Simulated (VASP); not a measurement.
A run of VASP 6.6.1 is set up as follows.

INCAR

```
SYSTEM = AlP
  PREC = Accurate
  ENCUT = 400
  EDIFF = 1E-6
  ISMEAR = 0
  SIGMA = 0.05
  LREAL = .False.
  LASPH = .True.
  NELM = 120
  ALGO = Normal
  ISIF = 2
  LWAVE = .False.
  LCHARG = .False.
  LDIPOL = .True.
  IDIPOL = 3
  DIPOL = 0.5 0.5 0.365
  GGA = PE
  IVDW = 12
  NBANDS = 16
  GGA_COMPAT = .False.
  NELMDL = -8
```

KPOINTS

```
regular mesh
0
Gamma
  9 9 1
  0 0 0
```

Contents of POSCAR:

```
AlP
1.0
    3.9263056458      0.0000000000      0.0000000000
   -1.9631528229      3.4002804323      0.0000000000
    0.0000000000      0.0000000000     17.5175017991
Al P
2 2
Direct
    0.3333333333      0.6666666667      0.2573854966
    0.3333333333      0.6666666667      0.4730983844
    0.6666666667      0.3333333333      0.2568859448
    0.0000000000      1.0000000000      0.4725988326
```

Potentials or basis: VASP PAW PBE potentials, release 64 (Al, P).

Run with:

```sh
$ cat potpaw_PBE.64/Al/POTCAR potpaw_PBE.64/P/POTCAR > POTCAR
$ mpirun -np 1 vasp_std > vasp.out
```

Question: Predict the band gap on the k mesh.

Answer: 1.74 eV (least direct gap 1.75 eV).

Question: What does it give for the dispersion energy per atom?

Answer: -0.179 eV.

Question: Predict the largest force.

Answer: 0.054 eV/Å.

Forces in eV/Å, atoms in the order of the input:
```
Al   0.000  0.000  0.054
Al   0.000  0.000 -0.054
P    0.000  0.000  0.000
P    0.000  0.000  0.000
```

Run time: the PBE+D3(BJ) single point behind this (4 atoms in its input) took 60 s on one MPI rank of Intel Xeon 8481C. The host was shared with other jobs, which can slow a run.
